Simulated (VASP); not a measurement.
# Be3CdO4 in VASP: a series of runs

Runs on Be3CdO4. Level: PBE. Tasks: single point.

Everything below comes from runs of VASP 6.6.1. Logs are shortened: lines on timing, memory, paths and dates and some standing lists are left out, and cuts for length are marked.

### 1 The cell of the first run

It takes space group P-4m2 (No. 115, tetragonal). The conventional cell has a = 2.857 Å, b = 2.857 Å, c = 8.700 Å, α = 90.00°, β = 90.00°, γ = 90.00°. Within 2.2 Å of Be (site symmetry 2mm) lie 4 O at 1.68 to 1.69 Å. Within 2.2 Å of Be (site symmetry -4m2) lie 4 O at 1.69 Å. Within 2.9 Å of Cd (site symmetry -4m2) lie 4 O at 2.18 Å and 4 Cd at 2.86 Å. O (site symmetry 2mm) has 4 Be at 1.69 Å within 2.2 Å. Within 2.2 Å of O (site symmetry 2mm) lie 2 Be at 1.68 Å and 2 Cd at 2.18 Å.

### 2 Single point, PBE

Contents of INCAR:

```
SYSTEM = Be3CdO4
ALGO = Normal
EDIFF = 1E-6
ENCUT = 600
GGA = PE
GGA_COMPAT = .False.
ISIF = 2
ISMEAR = 0
LASPH = .True.
LCHARG = .False.
LREAL = .False.
LWAVE = .False.
NBANDS = 31
NELM = 120
PREC = Accurate
SIGMA = 0.1
```

Contents of KPOINTS:

```
k-points
0
Gamma
  4 4 2
  0 0 0
```

Contents of POSCAR:

```
Be3CdO4
1.0
    2.8566993215      0.0000000000      0.0000000000
    0.0000000000      2.8566993215      0.0000000000
    0.0000000000      0.0000000000      8.7001633150
Be Cd O
3 1 4
Direct
    0.5000000000      0.5000000000      0.7090233348
    0.0000000000      0.0000000000      0.5000000000
    0.5000000000      0.5000000000      0.2909766652
    0.0000000000      0.0000000000      0.0000000000
    1.0000000000      0.5000000000      0.6041299567
    0.5000000000      0.0000000000      0.8104963450
    0.5000000000      0.0000000000      0.3958700433
    1.0000000000      0.5000000000      0.1895036550
```

Potentials or basis: VASP PAW PBE potentials, release 64 (Be, Cd, O).

Started as:

```console
> cat potpaw_PBE.64/Be/POTCAR potpaw_PBE.64/Cd/POTCAR potpaw_PBE.64/O/POTCAR > POTCAR
> mpirun -np 1 vasp_std > vasp.out
```

OUTCAR:

```text
SYSTEM = Be3CdO4
   EDIFF = 1E-6
   ENCUT = 600
   GGA = PE
   ISIF = 2
   ISMEAR = 0
   LASPH = .True.
   LREAL = .False.
   NELM = 120
   PREC = Accurate

 ion  position               nearest neighbor table
   1  0.500  0.500  0.709-   6 1.68   6 1.68   5 1.69   5 1.69
   2  0.000  0.000  0.500-   5 1.69   7 1.69   5 1.69   7 1.69
   3  0.500  0.500  0.291-   8 1.68   8 1.68   7 1.69   7 1.69
   4  0.000  0.000  0.000-   6 2.18   8 2.18   8 2.18   6 2.18
   5  0.000  0.500  0.604-   2 1.69   2 1.69   1 1.69   1 1.69
   6  0.500  0.000  0.810-   1 1.68   1 1.68   4 2.18   4 2.18
   7  0.500  0.000  0.396-   2 1.69   2 1.69   3 1.69   3 1.69
   8  0.000  0.500  0.190-   3 1.68   3 1.68   4 2.18   4 2.18

  LATTYP: Found a simple tetragonal cell.
 ALAT       =     2.8566993215
 C/A-ratio  =     3.0455299406

  Lattice vectors:

 A1 = (   2.8566993215,   0.0000000000,   0.0000000000)
 A2 = (   0.0000000000,   2.8566993215,   0.0000000000)
 A3 = (   0.0000000000,   0.0000000000,   8.7001633150)

Analysis of symmetry for initial positions (statically):
=====================================================================
 Subroutine PRICEL returns:
 Original cell was already a primitive cell.

 Routine SETGRP: Setting up the symmetry group for a
 simple tetragonal supercell.

 Subroutine GETGRP returns: Found  8 space group operations
 (whereof  8 operations were pure point group operations)
 out of a pool of 16 trial point group operations.

The static configuration has the point symmetry D_2d.

Analysis of symmetry for dynamics (positions and initial velocities):
=====================================================================
 Subroutine PRICEL returns:
 Original cell was already a primitive cell.

 Routine SETGRP: Setting up the symmetry group for a
 simple tetragonal supercell.

 Subroutine GETGRP returns: Found  8 space group operations
 (whereof  8 operations were pure point group operations)
 out of a pool of 16 trial point group operations.

The dynamic configuration has the point symmetry D_2d.

 Subroutine INISYM returns: Found  8 space group operations
 (whereof  8 operations are pure point group operations),
 and found     1 'primitive' translations

----------------------------------------------------------------------------------------

                                     Primitive cell

  volume of cell :      70.9997

  direct lattice vectors                    reciprocal lattice vectors
     2.856699321  0.000000000  0.000000000     0.350054342  0.000000000  0.000000000
     0.000000000  2.856699321  0.000000000     0.000000000  0.350054342  0.000000000
     0.000000000  0.000000000  8.700163315     0.000000000  0.000000000  0.114940371

  length of vectors
     2.856699321  2.856699321  8.700163315     0.350054342  0.350054342  0.114940371

  position of ions in fractional coordinates (direct lattice)
     0.500000000  0.500000000  0.709023335
     0.000000000  0.000000000  0.500000000
     0.500000000  0.500000000  0.290976665
     0.000000000  0.000000000  0.000000000
     0.000000000  0.500000000  0.604129957
     0.500000000  0.000000000  0.810496345
     0.500000000  0.000000000  0.395870043
     0.000000000  0.500000000  0.189503655

  ion indices of the primitive-cell ions
   primitive index   ion index
                 1           1
                 2           2
                 3           3
                 4           4
                 5           5
                 6           6
                 7           7
                 8           8

----------------------------------------------------------------------------------------

 KPOINTS: k-points

Automatic generation of k-mesh.
 Grid dimensions read from file:
 generate k-points for:    4    4    2

 Generating k-lattice:

  Cartesian coordinates                     Fractional coordinates (reciprocal lattice)
     0.087513585  0.000000000  0.000000000     0.250000000  0.000000000  0.000000000
     0.000000000  0.087513585  0.000000000     0.000000000  0.250000000  0.000000000
     0.000000000  0.000000000  0.057470186     0.000000000  0.000000000  0.500000000

  Length of vectors
     0.087513585  0.087513585  0.057470186

  Shift w.r.t. Gamma in fractional coordinates (k-lattice)
     0.000000000  0.000000000  0.000000000

 Subroutine IBZKPT returns following result:
 ===========================================

 Found     12 irreducible k-points:

 Following reciprocal coordinates:
            Coordinates               Weight
  0.000000  0.000000  0.000000      1.000000
  0.250000  0.000000  0.000000      4.000000
  0.500000  0.000000  0.000000      2.000000
  0.250000  0.250000  0.000000      4.000000
  0.500000  0.250000  0.000000      4.000000
  0.500000  0.500000  0.000000      1.000000
  0.000000  0.000000  0.500000      1.000000
  0.250000  0.000000  0.500000      4.000000
  0.500000  0.000000  0.500000      2.000000
  0.250000  0.250000  0.500000      4.000000
  0.500000  0.250000  0.500000      4.000000
  0.500000  0.500000  0.500000      1.000000
   k-points           NKPTS =     12   k-points in BZ     NKDIM =     12   number of bands    NBANDS=     31
   number of dos      NEDOS =    301   number of ions     NIONS =      8
   total plane-waves  NPLWV =  40320
   dimension x,y,z NGX =    24 NGY =   24 NGZ =   70
   dimension x,y,z NGXF=    48 NGYF=   48 NGZF=  140
   ions per type =               3   1   4
   NGX,Y,Z   is equivalent  to a cutoff of  13.97, 13.97, 13.38 a.u.
   NGXF,Y,Z  is equivalent  to a cutoff of  27.93, 27.93, 26.75 a.u.
 SYSTEM =  Be3CdO4
   PREC   = accura    normal or accurate (medium, high low for compatibility)
   ISTART =      0    job   : 0-new  1-cont  2-samecut
   ICHARG =      2    charge: 1-file 2-atom 10-const
   ISPIN  =      1    spin polarized calculation?
   LNONCOLLINEAR =      F non collinear calculations
   LSORBIT =      F    spin-orbit coupling
   LASPH  =      T    aspherical Exc in radial PAW
   ENCUT  =  600.0 eV  44.10 Ry    6.64 a.u.   5.71  5.71 17.38*2*pi/ulx,y,z
   NELM   =    120;   NELMIN=  2; NELMDL= -5     # of ELM steps
   EDIFF  = 0.1E-05   stopping-criterion for ELM
   LREAL  =      F    real-space projection
   EDIFFG = 0.1E-04   stopping-criterion for IOM
   NSW    =      0    number of steps for IOM
   IBRION =     -1    ionic relax: 0-MD 1-quasi-New 2-CG
   NFREE  =      0    steps in history (QN), initial steepest desc. (CG)
   ISIF   =      2    stress and relaxation
   ISYM   =      2    0-nonsym 1-usesym 2-fastsym
   POTIM  = 0.5000    time-step for ionic-motion
   TEBEG  =    0.0;   TEEND  =   0.0 temperature during run
   PSTRESS=    0.0 pullay stress
   NELECT =      42.0000    total number of electrons
   NUPDOWN=      -1.0000    fix difference up-down
   EMIN   =  10.00;   EMAX   =-10.00  energy-range for DOS
   EFERMI =   0.00;   METHOD = LEGACY
   ISMEAR =     0;   SIGMA  =   0.10  broadening in eV -4-tet -1-fermi 0-gaus
   EFERMI_NEDOS =   21; number of points for ismear=-14 and -15
   IALGO  =     38    algorithm
   IMIX   =      4    mixing-type and parameters
     AMIX     =   0.40;   BMIX     =  1.00
     AMIX_MAG =   1.60;   BMIX_MAG =  1.00
  volume/ion in A,a.u.               =       8.87        59.89
  Fermi-wavevector in a.u.,A,eV,Ry     =   1.374271  2.596996 25.696252  1.888621
  Thomas-Fermi vector in A             =   2.499713
   LORBIT       =      0    0 simple, 1 ext, 2 COOP (PROOUT), +10 PAW based schemes
   GGA     = PE    functional components
   LHFCALC =     F    Hartree Fock is set to
   AEXX    =    0.0000 exact exchange contribution
   IVDW    =     0    specifies the selected vdW correction
   LEPSILON=     F    determine dielectric tensor
   LRPA    =     F    only Hartree local field effects (RPA)
 non-spin polarized calculation
 Gauss-broadening in eV      SIGMA  =   0.10
  energy-cutoff  :      600.00
  volume of cell :       71.00
 maximum number of plane-waves:      2404
 NGX is ok and might be reduce to    24

 number of electron      42.0000029 magnetization

 Free energy of the ion-electron system (eV)
  ---------------------------------------------------
  ext. energy  EPLUGINS =         0.00000000
  ---------------------------------------------------
  free energy    TOTEN  =       -49.12840432 eV

  energy without entropy =      -49.12840432  energy(sigma->0) =      -49.12840432

 E-fermi :   3.3924     XC(G=0): -11.1415

 val. band max:        2.9546265246   @ k =   0.0000   0.0000   0.0000
 cond. band min:       4.7630448482   @ k =   0.0000   0.0000   0.0000
 fundamental gap:      1.8084183236
 Fermi energy:         3.3923844008

 k-point     1 :       0.0000    0.0000    0.0000
  band No.  band energies     occupation
      1     -15.5010      2.00000
      2     -14.8759      2.00000
      3     -14.3371      2.00000
      4     -13.5600      2.00000
      5      -5.6721      2.00000
      6      -5.0416      2.00000
[... 23 lines left out ...]
     30      17.0345      0.00000
     31      17.3764      0.00000

 k-point     2 :       0.2500    0.0000    0.0000
  band No.  band energies     occupation
      1     -15.0770      2.00000
      2     -14.5870      2.00000
      3     -14.1625      2.00000
      4     -13.6296      2.00000
      5      -5.4108      2.00000
      6      -4.6358      2.00000
[... 23 lines left out ...]
     30      16.9620      0.00000
     31      17.2290      0.00000

 k-point     3 :       0.5000    0.0000    0.0000
  band No.  band energies     occupation
      1     -14.1889      2.00000
      2     -14.1836      2.00000
      3     -14.1195      2.00000
      4     -14.1061      2.00000
      5      -5.2812      2.00000
      6      -4.8736      2.00000
[... 295 lines left out ...]
     30      16.6095      0.00000
     31      17.4581      0.00000

 k-point    12 :       0.5000    0.5000    0.5000
  band No.  band energies     occupation
      1     -13.7948      2.00000
      2     -13.7948      2.00000
      3     -13.7259      2.00000
      4     -13.7259      2.00000
      5      -5.5090      2.00000
      6      -4.5430      2.00000
[... 23 lines left out ...]
     30      17.9412      0.00000
     31      18.5271      0.00000

------------------------ aborting loop because EDIFF is reached ----------------------------------------

  FORCE on cell =-STRESS in cart. coord.  units (eV):
  Direction    XX          YY          ZZ          XY          YZ          ZX
  --------------------------------------------------------------------------------------
  -------------------------------------------------------------------------------------
  Total        0.2973938      0.2973938      0.3394353      0.0000000     -0.0000000      0.0000000
  in kB        6.7109813      6.7109813      7.6596893      0.0000000     -0.0000000      0.0000000
  external PRESSURE =       7.0272173 kB  Pullay stress =       0.0000000 kB

 VOLUME and BASIS-vectors are now :
 -----------------------------------------------------------------------------
  energy-cutoff  :      600.00
  volume of cell :       71.00
      direct lattice vectors                 reciprocal lattice vectors
     2.856699321  0.000000000  0.000000000     0.350054342  0.000000000  0.000000000
     0.000000000  2.856699321  0.000000000     0.000000000  0.350054342  0.000000000
     0.000000000  0.000000000  8.700163315     0.000000000  0.000000000  0.114940371

 POSITION                                       TOTAL-FORCE (eV/Angst)
 -----------------------------------------------------------------------------------
      1.42835      1.42835      6.16862         0.000000      0.000000      0.004899
      0.00000      0.00000      4.35008         0.000000     -0.000000     -0.000000
      1.42835      1.42835      2.53154         0.000000     -0.000000     -0.004899
      0.00000      0.00000      0.00000         0.000000     -0.000000     -0.000000
      0.00000      1.42835      5.25603         0.000000     -0.000000     -0.001462
      1.42835      0.00000      7.05145         0.000000      0.000000     -0.136656
      1.42835      0.00000      3.44413        -0.000000     -0.000000      0.001462
      0.00000      1.42835      1.64871         0.000000     -0.000000      0.136656
 -----------------------------------------------------------------------------------
    total drift:                                0.000000      0.000000     -0.000000

  FREE ENERGIE OF THE ION-ELECTRON SYSTEM (eV)
  ---------------------------------------------------
  free  energy   TOTEN  =       -49.1284043192 eV

  energy  without entropy=      -49.1284043192  energy(sigma->0) =      -49.12840432
```

Wall time 30 s (1 thread of Intel Xeon 8481C, shared host); peak memory 0.2 GiB.

Results:

| Property | Result |
| --- | --- |
| Free energy | -49.1284 eV |
| Pressure | 0.7 GPa |
| Largest force | 0.137 eV/Å |
| Band gap on the k mesh | 1.81 eV |

Forces on the atoms (eV/Å):
```
Be   0.000  0.000  0.005
Be   0.000  0.000  0.000
Be   0.000  0.000 -0.005
Cd   0.000  0.000  0.000
O    0.000  0.000 -0.001
O    0.000  0.000 -0.137
O    0.000  0.000  0.001
O    0.000  0.000  0.137
```

Stress tensor (GPa, compression positive):
```
0.67 0.00 0.00
0.00 0.67 0.00
0.00 0.00 0.77
```

Caveat: the k points lie up to 0.55 Å⁻¹ apart.

(Part 1 of 2 ends here.)
